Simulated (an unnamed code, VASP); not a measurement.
CsCl: VASP beside the unnamed code

File INCAR:

```
  PREC = Accurate
  ENCUT = 500
  EDIFF = 1E-6
  ISMEAR = 0
  SIGMA = 0.1
  LREAL = F
  LASPH = T
  NELM = 120
  ALGO = Normal
  ISIF = 2
  LWAVE = F
  LCHARG = F
  GGA = PE
  NBANDS = 78
  ISYM = 0
  GGA_COMPAT = F
```

Contents of KPOINTS:

```
Automatic mesh
0
Gamma
  1 1 1
```

POSCAR

```
CsCl
1.0
    0.0000000000      0.0000000000     -8.2460000000
    0.0000000000     -8.2460000000      0.0000000000
   -8.2460000000      0.0000000000      0.0000000000
Cs Cl
8 8
Direct
    0.5000000000      0.5000000000      0.5000000000
    0.0000000000      0.5000000000      0.5000000000
    0.5000000000      0.0000000000      0.5000000000
    0.0000000000      0.0000000000      0.5000000000
    0.5000000000      0.5000000000      0.0000000000
    0.0000000000      0.5000000000      0.0000000000
    0.5000000000      0.0000000000      0.0000000000
    0.0000000000      0.0000000000      0.0000000000
    0.2500000000      0.2500000000      0.2500000000
    0.7500000000      0.2500000000      0.2500000000
    0.2500000000      0.7500000000      0.2500000000
    0.7500000000      0.7500000000      0.2500000000
    0.2500000000      0.2500000000      0.7500000000
    0.7500000000      0.2500000000      0.7500000000
    0.2500000000      0.7500000000      0.7500000000
    0.7500000000      0.7500000000      0.7500000000
```

Input for the unnamed code:

```yaml
crystal:
  lattice:
    - [0.0, 0.0, -8.246]
    - [0.0, -8.246, 0.0]
    - [-8.246, 0.0, 0.0]
  atoms:
    - { symbol: Cs, position: [0.5, 0.5, 0.5] }
    - { symbol: Cs, position: [0.0, 0.5, 0.5] }
    - { symbol: Cs, position: [0.5, 0.0, 0.5] }
    - { symbol: Cs, position: [0.0, 0.0, 0.5] }
    - { symbol: Cs, position: [0.5, 0.5, 0.0] }
    - { symbol: Cs, position: [0.0, 0.5, 0.0] }
    - { symbol: Cs, position: [0.5, 0.0, 0.0] }
    - { symbol: Cs, position: [0.0, 0.0, 0.0] }
    - { symbol: Cl, position: [0.25, 0.25, 0.25] }
    - { symbol: Cl, position: [0.75, 0.25, 0.25] }
    - { symbol: Cl, position: [0.25, 0.75, 0.25] }
    - { symbol: Cl, position: [0.75, 0.75, 0.25] }
    - { symbol: Cl, position: [0.25, 0.25, 0.75] }
    - { symbol: Cl, position: [0.75, 0.25, 0.75] }
    - { symbol: Cl, position: [0.25, 0.75, 0.75] }
    - { symbol: Cl, position: [0.75, 0.75, 0.75] }
  symmetry: { detect: false }
basis:
  ecutwfc: 420
kpoints:
  mp_grid: { grid: [1, 1, 1], shift: [0.0, 0.0, 0.0] }
hamiltonian:
  xc: pbe
scf:
  occupations: { method: gaussian, width: 0.1 }
output:
  forces: true
  stress: true
  eigenvalues: true
```

Alike in both runs: task single point; functional PBE; k mesh 1 × 1 × 1; occupations gaussian, width 0.1 eV; no spin polarisation.

```csv
,VASP,unnamed code
version,VASP 6.6.1,unnamed code
potentials or method,"VASP PAW PBE potentials, release 64 (Cs_sv, Cl), cutoff 500 eV","scalar-relativistic, plane waves, PAW"
valence electrons in the cell,128,128
```

```tsv
	VASP	unnamed code	unnamed code less VASP
gap on the k mesh at the Fermi level (eV)	5.23	5.24	+0.012
least direct gap on the mesh (eV)	5.23	5.24	+0.012
pressure (GPa)	1.9	1.9	-0.04
```

The functional is the same, so the differences come from potentials, cutoffs and numerics.

The k mesh is coarse, so the values compare programs but aren't converged. Neither program's run includes spin-orbit coupling.

Cost of the runs:

|  | VASP | unnamed code |
| --- | --- | --- |
| wall time | not given | 1.2 s |
| run on | 1 core | 4 threads |
| processor | Intel Xeon 6975P-C (Granite Rapids) | Arm Neoverse V2 |
| launch command | `mpirun -np 1 vasp_gam > vasp.out` | `dft run input.yaml --threads 4 --pin off --max-ram 5120MiB --backend cpu --events-out ev --progress --plain --runs-dir out` |

Each run was timed once on a host shared with other jobs, which can slow it. A run may also have computed things that aren't shown. The unnamed code was a development build. These times show the scale of the cost.
